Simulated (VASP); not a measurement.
A run of VASP 6.6.1:

The input INCAR:

```
PREC     = Accurate       # precision mode
ENCUT    = 500            # plane-wave cutoff, eV
EDIFF    = 1E-6           # SCF threshold, eV
ISMEAR   = -1             # smearing method
SIGMA    = 0.1            # smearing width, eV
LREAL    = F              # projectors in reciprocal space
LASPH    = T              # aspherical terms in the spheres
NELM     = 200            # most SCF steps
ALGO     = Normal         # electronic algorithm
ISIF     = 2              # what is computed and relaxed
LWAVE    = F              # write WAVECAR
LCHARG   = T              # write CHGCAR
ISPIN    = 2              # spin polarisation
MAGMOM   = 3 3            # initial moments
LORBIT   = 11             # projections on sites
LMAXMIX  = 4              # l up to which the mixer works
GGA      = PS             # functional
LELF     = T              # ELF
LVHAR    = T            
NBANDS   = 18             # bands
GGA_COMPAT= F
```

KPOINTS

```
Automatic mesh
0
Gamma
  6 6 6
  0.5 0.5 0.5
```

POSCAR

```
HfSi
1.0
   -0.0020098500      2.5495371300      2.5511247000
    2.5496964800     -0.0012081000      2.5503229500
    2.5501536300      2.5491925300     -0.0016652500
Hf Si
1 1
Direct
    0.9944990000      0.9915780000      0.9702030000
    0.5180230000      0.5024560000      0.5467610000
```

Potentials or basis: VASP PAW PBE potentials, release 64 (Hf_pv, Si).

Command:

```bash
$ cat potpaw_PBE.64/Hf_pv/POTCAR potpaw_PBE.64/Si/POTCAR > POTCAR
$ mpirun -np 1 vasp_std > vasp.out
```

Hardware: 1 thread of Intel(R) Xeon(R) Processor (Emerald Rapids), with other jobs on the host.

Task: How long does it take, and how much memory?

Result: It took 110 s on 1 thread of Intel(R) Xeon(R) Processor (Emerald Rapids), with other jobs on the host, peak memory 0.24 GiB. Counts: scf iterations 14, k points 108.
